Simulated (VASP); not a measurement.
Wanted: the native input for a VASP 6.6.1 run.

- Task: single point
- Functional: r2SCAN
- Potentials or basis: VASP PAW PBE potentials, release 64 (Pt, Na_pv, Cs_sv)
- Cutoff: 550 eV
- k mesh: 4 × 4 × 3
- Occupations: fermi-dirac, width 0.1 eV
- Spin: no spin polarisation
- Dipole correction: no
- Further INCAR settings: ALGO = Normal; EDIFF = 1e-06; NBANDS = 35

The system is CsNaPt.

```
CELL_PARAMETERS angstrom
4.71675 0.00000 0.00000
0.00000 4.71675 0.00000
0.00000 0.00000 7.68613
ATOMIC_POSITIONS crystal
Pt 0.25000 0.25000 0.21000
Pt 0.75000 0.75000 0.79000
Na 0.75000 0.25000 0.00000
Na 0.25000 0.75000 0.00000
Cs 0.25000 0.25000 0.65000
Cs 0.75000 0.75000 0.35000
```

One way to write it, as run:

POSCAR

```
CsNaPt
1.0
    4.7167530000      0.0000000000      0.0000000000
    0.0000000000      4.7167530000      0.0000000000
    0.0000000000      0.0000000000      7.6861260000
Pt Na Cs
2 2 2
Direct
    0.2500000000      0.2500000000      0.2100000000
    0.7500000000      0.7500000000      0.7900000000
    0.7500000000      0.2500000000      0.0000000000
    0.2500000000      0.7500000000      0.0000000000
    0.2500000000      0.2500000000      0.6500000000
    0.7500000000      0.7500000000      0.3500000000
```

INCAR.step1

```
SYSTEM = CsNaPt
  PREC = Accurate
  ENCUT = 550
  ISMEAR = -1
  SIGMA = 0.1
  LREAL = .FALSE.
  LASPH = .TRUE.
  NELM = 120
  NBANDS = 35
  GGA = PE
  ALGO = Normal
  EDIFF = 1E-5
  LWAVE = .TRUE.
  LCHARG = .FALSE.
  GGA_COMPAT = .FALSE.
```

INCAR.step2

```
SYSTEM = CsNaPt
  PREC = Accurate
  ENCUT = 550
  EDIFF = 1E-6
  ISMEAR = -1
  SIGMA = 0.1
  LREAL = .FALSE.
  LASPH = .TRUE.
  NELM = 120
  ALGO = Normal
  ISIF = 2
  LWAVE = .FALSE.
  LCHARG = .FALSE.
  METAGGA = R2SCAN
  LMIXTAU = .TRUE.
  NBANDS = 35
  ISTART = 1
  GGA_COMPAT = .FALSE.
```

KPOINTS

```
Automatic mesh
0
G
  4 4 3
  0 0 0
```

Potentials or basis: VASP PAW PBE potentials, release 64 (Pt, Na_pv, Cs_sv).

Run with:

```console
$ cat potpaw_PBE.64/Pt/POTCAR potpaw_PBE.64/Na_pv/POTCAR potpaw_PBE.64/Cs_sv/POTCAR > POTCAR
$ cp INCAR.step1 INCAR
$ mpirun -np 1 vasp_std > vasp.out
$ cp INCAR.step2 INCAR
$ mpirun -np 1 vasp_std > vasp.out
```

It gave:

```json
{
  "Pressure": "2.3 GPa",
  "Largest force": "0.081 eV/Å",
  "Band gap on the k mesh": "1.95 eV (least direct gap 2.03 eV)"
}
```

Caveat: the PAW data sets were made with another functional, which shifts forces and pressure a little; spin-orbit coupling is left out, which moves the levels of the heavy elements.

Run time: 3.2 min on 1 thread of Intel(R) Xeon(R) Platinum 8375C CPU @ 2.90GHz (Ice Lake), on a shared host, peak memory 0.33 GiB.
